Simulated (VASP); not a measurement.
Input of a VASP 6.6.1 run:

INCAR

```
SYSTEM = InP
ALGO = Normal
EDIFF = 1E-6
ENCUT = 500
GGA = PE
GGA_COMPAT = .FALSE.
ISIF = 2
ISMEAR = -1
LASPH = .TRUE.
LCHARG = .TRUE.
LELF = .TRUE.
LREAL = Auto
LVHAR = .TRUE.
LWAVE = .FALSE.
NBANDS = 166
NELM = 120
PREC = Accurate
SIGMA = 0.01
```

Contents of KPOINTS:

```
k-points
0
G
  1 1 1
  0 0 0
```

Contents of POSCAR:

```
InP
1.0
   -5.9074922200      5.9074922200     -5.9074922200
    5.9074922200      5.9074922200      5.9074922200
    5.9074922200     -5.9074922200     -5.9074922200
In P
16 16
Direct
    0.0000000000      0.0000000000      0.0000000000
    0.0000000000      0.2500000000      0.7500000000
    0.0000000000      0.5000000000      0.5000000000
    0.0000000000      0.7500000000      0.2500000000
    0.2500000000      0.0000000000      0.7500000000
    0.2500000000      0.2500000000      0.5000000000
    0.2500000000      0.5000000000      0.2500000000
    0.2500000000      0.7500000000      0.0000000000
    0.5000000000      0.0000000000      0.5000000000
    0.5000000000      0.2500000000      0.2500000000
    0.5000000000      0.5000000000      0.0000000000
    0.5000000000      0.7500000000      0.7500000000
    0.7500000000      0.0000000000      0.2500000000
    0.7500000000      0.2500000000      0.0000000000
    0.7500000000      0.5000000000      0.7500000000
    0.7500000000      0.7500000000      0.5000000000
    0.0000000000      0.0000000000      0.7500000000
    0.0000000000      0.2500000000      0.5000000000
    0.0000000000      0.5000000000      0.2500000000
    0.0000000000      0.7500000000      0.0000000000
    0.2500000000      0.0000000000      0.5000000000
    0.2500000000      0.2500000000      0.2500000000
    0.2500000000      0.5000000000      0.0000000000
    0.2500000000      0.7500000000      0.7500000000
    0.5000000000      0.0000000000      0.2500000000
    0.5000000000      0.2500000000      0.0000000000
    0.5000000000      0.5000000000      0.7500000000
    0.5000000000      0.7500000000      0.5000000000
    0.7500000000      0.0000000000      0.0000000000
    0.7500000000      0.2500000000      0.7500000000
    0.7500000000      0.5000000000      0.5000000000
    0.7500000000      0.7500000000      0.2500000000
```

Potentials or basis: VASP PAW PBE potentials, release 64 (In_d, P).

Command:

```bash
$ cat potpaw_PBE.64/In_d/POTCAR potpaw_PBE.64/P/POTCAR > POTCAR
$ mpirun -np 1 vasp_gam > vasp.out
```

(1) Predict the pressure.

Answers

(1) 1.7 GPa.

Caveat: the k points lie up to 0.75 Å⁻¹ apart.

Run time: the PBE single point behind this (32 atoms in its input) needed 7 min of wall time on one MPI rank of Intel Xeon 8481C. The host was shared with other jobs.
